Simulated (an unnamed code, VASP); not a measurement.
# TiO in VASP and in the unnamed code

File INCAR:

```
SYSTEM = TiO
ALGO = Normal
EDIFF = 1E-6
ENCUT = 520
GGA = PS
ISIF = 2
ISMEAR = 0
LASPH = .True.
LCHARG = .False.
LREAL = .False.
LWAVE = .False.
NBANDS = 26
NELM = 100
PREC = Accurate
SIGMA = 0.1
```

The input KPOINTS:

```
k-points
0
Gamma
  1 1 1
  0 0 0
```

POSCAR

```
TiO
1.0
    2.8514707066     -0.0186689576      0.0252839089
   -1.4419031449      2.5007213170     -0.0140188111
    0.0493645122     -0.0031040501      5.6366670166
Ti O
2 2
Direct
    0.3630438548      0.6707408381      0.2568738809
    0.6864664936      0.3345497843      0.7217019283
    0.0198768609      0.0681682329     -0.0084931828
    0.0579966001      0.0243690062      0.4966656685
```

Input for the unnamed code:

```yaml
crystal:
  lattice:
    - [2.8514707066, -0.0186689576, 0.0252839089]
    - [-1.4419031449, 2.500721317, -0.0140188111]
    - [0.0493645122, -0.0031040501, 5.6366670166]
  atoms:
    - { symbol: Ti, position: [0.3630438548, 0.6707408381, 0.2568738809] }
    - { symbol: Ti, position: [0.6864664936, 0.3345497843, 0.7217019283] }
    - { symbol: O, position: [0.0198768609, 0.0681682329, -0.0084931828] }
    - { symbol: O, position: [0.0579966001, 0.0243690062, 0.4966656685] }
basis:
  ecutwfc: 420
kpoints:
  mp_grid: { grid: [1, 1, 1] }
hamiltonian:
  xc: pbesol
scf:
  occupations: { method: gaussian, width: 0.1 }
output:
  forces: true
  stress: true
  eigenvalues: true
```

Change from the starting cell: kmesh displaced: [1, 1, 1] Gamma-centred.

Alike in both runs: task single point; functional PBEsol; k mesh 1 × 1 × 1; occupations gaussian, width 0.1 eV; no spin polarisation.

```csv
,VASP,unnamed code
version,VASP 6.6.1,unnamed code
potentials or method,"VASP PAW PBE potentials, release 64 (Ti_sv, O), cutoff 520 eV","scalar-relativistic, plane waves, PAW"
valence electrons in the cell,36,36
```

```tsv
	VASP	unnamed code	unnamed code less VASP
gap on the k mesh at the Fermi level (eV)	0.16	0.16	+0.003
least direct gap on the mesh (eV)	0.16	0.16	+0.003
rms of the force components (eV/Å)	1.446	1.443	-0.0030
```

VASP's potentials were made for PBE, not for PBEsol. Atom by atom the forces differ by 0.012 eV/Å (rms over components).

The k mesh is coarse, so the values compare programs but aren't converged.

How long it took:

- unnamed code: 0.99 s of wall time on 1 thread of an Intel Xeon Platinum 8259CL (Skylake/Cascade Lake), started by `dft run input.yaml --threads 1 --pin off --max-ram 2560MiB --backend cpu --events-out ev --progress --plain --runs-dir out`.

Each time is that of a single run on a host shared with other jobs, which can slow it. A run may also have computed things that aren't shown. The unnamed code was a development build.
